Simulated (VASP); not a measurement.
# CdTe (F-43m) in VASP: notebook, part 2 of 2

VASP 6.6.1. Earlier steps stand in the parts before.

## (3) Relaxation of cell and atoms, LDA

This run uses another cell than the first one, of 35.36 Å³/atom.

File INCAR:

```
  PREC = Accurate
  ENCUT = 500
  EDIFF = 1E-7
  ISMEAR = 0
  SIGMA = 0.02
  LREAL = False
  LASPH = True
  NELM = 120
  ALGO = Normal
  ISIF = 3
  LWAVE = False
  LCHARG = False
  GGA = CA
  IBRION = 2
  NSW = 100
  EDIFFG = -0.002
  GGA_COMPAT = False
  NELMIN = 4
```

File KPOINTS:

```
Automatic mesh
0
Gamma
  10 10 10
```

File POSCAR:

```
CdTe
1.0
    0.0000000000      3.2821135600      3.2821135600
    3.2821135600      0.0000000000      3.2821135600
    3.2821135600      3.2821135600      0.0000000000
Cd Te
1 1
Direct
    0.0000000000      0.0000000000      0.0000000000
    0.7500000000      0.7500000000      0.7500000000
```

Potentials or basis: VASP PAW LDA potentials, release 64 (Cd, Te).

Run with:

```
$ cat potpaw_LDA.64/Cd/POTCAR potpaw_LDA.64/Te/POTCAR > POTCAR
$ mpirun -np 1 vasp_std > vasp.out
```

OUTCAR:

```text
PREC = Accurate
   ENCUT = 500
   EDIFF = 1E-7
   ISMEAR = 0
   LREAL = False
   LASPH = True
   NELM = 120
   ISIF = 3
   GGA = CA
   IBRION = 2
   NSW = 100
   EDIFFG = -0.002
   NELMIN = 4

 ion  position               nearest neighbor table
   1  0.000  0.000  0.000-   2 2.84   2 2.84   2 2.84   2 2.84
   2  0.750  0.750  0.750-   1 2.84   1 2.84   1 2.84   1 2.84

  LATTYP: Found a face centered cubic cell.
 ALAT       =     6.5642271200

  Lattice vectors:

 A1 = (   0.0000000000,   3.2821135600,   3.2821135600)
 A2 = (   3.2821135600,   0.0000000000,   3.2821135600)
 A3 = (   3.2821135600,   3.2821135600,   0.0000000000)

Analysis of symmetry for initial positions (statically):
=====================================================================
 Subroutine PRICEL returns:
 Original cell was already a primitive cell.

 Routine SETGRP: Setting up the symmetry group for a
 face centered cubic supercell.

 Subroutine GETGRP returns: Found 24 space group operations
 (whereof 24 operations were pure point group operations)
 out of a pool of 48 trial point group operations.

The static configuration has the point symmetry T_d .

Analysis of symmetry for dynamics (positions and initial velocities):
=====================================================================
 Subroutine PRICEL returns:
 Original cell was already a primitive cell.

 Routine SETGRP: Setting up the symmetry group for a
 face centered cubic supercell.

 Subroutine GETGRP returns: Found 24 space group operations
 (whereof 24 operations were pure point group operations)
 out of a pool of 48 trial point group operations.

The dynamic configuration has the point symmetry T_d .

 Subroutine INISYM returns: Found 24 space group operations
 (whereof 24 operations are pure point group operations),
 and found     1 'primitive' translations

----------------------------------------------------------------------------------------

                                     Primitive cell

  volume of cell :      70.7116

  direct lattice vectors                    reciprocal lattice vectors
     0.000000000  3.282113560  3.282113560    -0.152340859  0.152340859  0.152340859
     3.282113560  0.000000000  3.282113560     0.152340859 -0.152340859  0.152340859
     3.282113560  3.282113560  0.000000000     0.152340859  0.152340859 -0.152340859

  length of vectors
     4.641609510  4.641609510  4.641609510     0.263862108  0.263862108  0.263862108

  position of ions in fractional coordinates (direct lattice)
     0.000000000  0.000000000  0.000000000
     0.750000000  0.750000000  0.750000000

  ion indices of the primitive-cell ions
   primitive index   ion index
                 1           1
                 2           2

----------------------------------------------------------------------------------------

 KPOINTS: Automatic mesh

Automatic generation of k-mesh.
 Grid dimensions read from file:
 generate k-points for:   10   10   10

 Generating k-lattice:

  Cartesian coordinates                     Fractional coordinates (reciprocal lattice)
    -0.015234086  0.015234086  0.015234086     0.100000000  0.000000000  0.000000000
     0.015234086 -0.015234086  0.015234086     0.000000000  0.100000000  0.000000000
[... 52 lines left out ...]
   ISPIN  =      1    spin polarized calculation?
   LNONCOLLINEAR =      F non collinear calculations
   LSORBIT =      F    spin-orbit coupling
   LASPH  =      T    aspherical Exc in radial PAW
   ENCUT  =  500.0 eV  36.75 Ry    6.06 a.u.   8.46  8.46  8.46*2*pi/ulx,y,z
   NELM   =    120;   NELMIN=  4; NELMDL= -5     # of ELM steps
   EDIFF  = 0.1E-06   stopping-criterion for ELM
   LREAL  =      F    real-space projection
   EDIFFG = -.2E-02   stopping-criterion for IOM
   NSW    =    100    number of steps for IOM
   IBRION =      2    ionic relax: 0-MD 1-quasi-New 2-CG
   NFREE  =      1    steps in history (QN), initial steepest desc. (CG)
   ISIF   =      3    stress and relaxation
   ISYM   =      2    0-nonsym 1-usesym 2-fastsym
   POTIM  = 0.5000    time-step for ionic-motion
   TEBEG  =    0.0;   TEEND  =   0.0 temperature during run
   PSTRESS=    0.0 pullay stress
   NELECT =      18.0000    total number of electrons
   NUPDOWN=      -1.0000    fix difference up-down
   EMIN   =  10.00;   EMAX   =-10.00  energy-range for DOS
   EFERMI =   0.00;   METHOD = LEGACY
   ISMEAR =     0;   SIGMA  =   0.02  broadening in eV -4-tet -1-fermi 0-gaus
   EFERMI_NEDOS =   21; number of points for ismear=-14 and -15
   IALGO  =     38    algorithm
   IMIX   =      4    mixing-type and parameters
     AMIX     =   0.40;   BMIX     =  1.00
     AMIX_MAG =   1.60;   BMIX_MAG =  1.00
  volume/ion in A,a.u.               =      35.36       238.59
  Fermi-wavevector in a.u.,A,eV,Ry     =   1.037533  1.960654 14.646338  1.076475
  Thomas-Fermi vector in A             =   2.171976
   LORBIT       =      0    0 simple, 1 ext, 2 COOP (PROOUT), +10 PAW based schemes
   GGA     = CA    functional components
   LHFCALC =     F    Hartree Fock is set to
   AEXX    =    0.0000 exact exchange contribution
   IVDW    =     0    specifies the selected vdW correction
   LEPSILON=     F    determine dielectric tensor
   LRPA    =     F    only Hartree local field effects (RPA)
 conjugate gradient relaxation of ions
 non-spin polarized calculation
 Gauss-broadening in eV      SIGMA  =   0.02
  energy-cutoff  :      500.00
  volume of cell :       70.71
 maximum number of plane-waves:      1823
 NGX is ok and might be reduce to    36

--------------------------------------- Ionic step        1  -------------------------------------------

 number of electron      18.0000006 magnetization

 Free energy of the ion-electron system (eV)
  ---------------------------------------------------
  ext. energy  EPLUGINS =         0.00000000
  ---------------------------------------------------
  free energy    TOTEN  =        -6.01320158 eV

  energy without entropy =       -6.01320158  energy(sigma->0) =       -6.01320158

------------------------ aborting loop because EDIFF is reached ----------------------------------------

  FORCE on cell =-STRESS in cart. coord.  units (eV):
  Direction    XX          YY          ZZ          XY          YZ          ZX
  --------------------------------------------------------------------------------------
  -------------------------------------------------------------------------------------
  Total       -1.1489140     -1.1489140     -1.1489140     -0.0000000      0.0000000      0.0000000
  in kB      -26.0319859    -26.0319859    -26.0319859     -0.0000000      0.0000000      0.0000000
  external PRESSURE =     -26.0319859 kB  Pullay stress =       0.0000000 kB
[... 59 lines left out ...]
--------------------------------------- Ionic step        3  -------------------------------------------

 number of electron      17.9999994 magnetization

 Free energy of the ion-electron system (eV)
  ---------------------------------------------------
  ext. energy  EPLUGINS =         0.00000000
  ---------------------------------------------------
  free energy    TOTEN  =        -6.05226806 eV

  energy without entropy =       -6.05226806  energy(sigma->0) =       -6.05226806

 E-fermi :   2.5617     XC(G=0):  -9.0678

 val. band max:        2.4161660635   @ k =   0.0000   0.0000   0.0000
 cond. band min:       3.0540746929   @ k =   0.0000   0.0000   0.0000
 fundamental gap:      0.6379086294
 Fermi energy:         2.5616892138

 k-point     1 :       0.0000    0.0000    0.0000
  band No.  band energies     occupation
      1      -8.9883      2.00000
      2      -5.9753      2.00000
      3      -5.9753      2.00000
      4      -5.9753      2.00000
      5      -5.6899      2.00000
      6      -5.6899      2.00000
      7       2.4162      2.00000
      8       2.4162      2.00000
      9       2.4162      2.00000
     10       3.0541      0.00000
     11       6.8984      0.00000
     12       6.8984      0.00000
     13       6.8984      0.00000
[... 354 lines left out ...]
  band No.  band energies     occupation
      1      -8.5311      2.00000
      2      -5.8510      2.00000
      3      -5.8400      2.00000
      4      -5.7802      2.00000
      5      -5.6653      2.00000
      6      -5.4301      2.00000
      7      -1.4298      2.00000
      8       0.5984      2.00000
      9       0.7913      2.00000
     10       5.1169      0.00000
     11       5.6193      0.00000
     12       9.0739      0.00000
     13       9.8244      0.00000

 [... further k-points ...]

------------------------ aborting loop because EDIFF is reached ----------------------------------------

  FORCE on cell =-STRESS in cart. coord.  units (eV):
  Direction    XX          YY          ZZ          XY          YZ          ZX
  --------------------------------------------------------------------------------------
  -------------------------------------------------------------------------------------
  Total        0.0003486      0.0003486      0.0003486      0.0000000      0.0000000     -0.0000000
  in kB        0.0084380      0.0084380      0.0084380      0.0000000      0.0000000     -0.0000000
  external PRESSURE =       0.0084380 kB  Pullay stress =       0.0000000 kB
[... 17 lines left out ...]
  FREE ENERGIE OF THE ION-ELECTRON SYSTEM (eV)
  ---------------------------------------------------
  free  energy   TOTEN  =        -6.0522680589 eV

  energy  without entropy=       -6.0522680589  energy(sigma->0) =       -6.05226806

 reached required accuracy - stopping structural energy minimisation
```

OSZICAR:

```text
N       E                     dE             d eps       ncg     rms          rms(c)
[... 28 lines left out ...]
DAV:   2    -0.605820684078E+01    0.50218E-01   -0.13729E-01  1332   0.611E+00    0.627E-01
DAV:   3    -0.605319775235E+01    0.50091E-02   -0.12404E-02  1292   0.124E+00    0.530E-01
DAV:   4    -0.605233042412E+01    0.86733E-03   -0.13474E-03  1322   0.301E-01    0.101E-01
DAV:   5    -0.605227156477E+01    0.58859E-04   -0.15442E-04  1302   0.173E-01    0.660E-02
DAV:   6    -0.605226890246E+01    0.26623E-05   -0.33294E-05  1265   0.571E-02    0.171E-02
DAV:   7    -0.605226793738E+01    0.96508E-06   -0.56267E-06  1502   0.338E-02    0.397E-03
DAV:   8    -0.605226805348E+01   -0.11609E-06   -0.45269E-07  1232   0.768E-03    0.181E-03
DAV:   9    -0.605226805891E+01   -0.54365E-08   -0.31990E-08   611   0.231E-03
   3 F= -.60522681E+01 E0= -.60522681E+01  d E =-.390665E-01
```

Run time: 1.9 min. Hardware: 1 thread of AMD EPYC (Zen 4), shared host; peak memory 0.17 GiB.

What came out:

```
Free energy                           : -6.0523 eV
Relaxed volume                        : 33.09 Å³/atom
Relaxed cell                          : a = 4.540 Å, b = 4.540 Å, c = 4.540 Å, α = 60.00°, β = 60.00°, γ = 60.00°
Space group after relaxing (to 0.1 Å) : F-43m (No. 216)
Energy gained by relaxing             : 19.5 meV/atom
Ionic steps                           : 3
Pressure after relaxing               : 0.0 GPa
Band gap on the k mesh                : 0.64 eV
```

The path:
```
step  energy change (eV)  largest force (eV/Å)  pressure (GPa)  volume (Å³)
   1              0.0000                0.0000           -2.60        70.71
   2             -0.0359                0.0000            0.87        64.99
   3             -0.0391                0.0000            0.00        66.18
```

Final structure:
```
CELL_PARAMETERS angstrom
0.00000 3.21049 3.21049
3.21049 0.00000 3.21049
3.21049 3.21049 0.00000
ATOMIC_POSITIONS crystal
Cd 0.00000 0.00000 0.00000
Te 0.75000 0.75000 0.75000
```

Caveat: semilocal functionals underestimate gaps, and a narrow one can read as zero; spin-orbit coupling is left out, which moves the levels of the heavy elements.
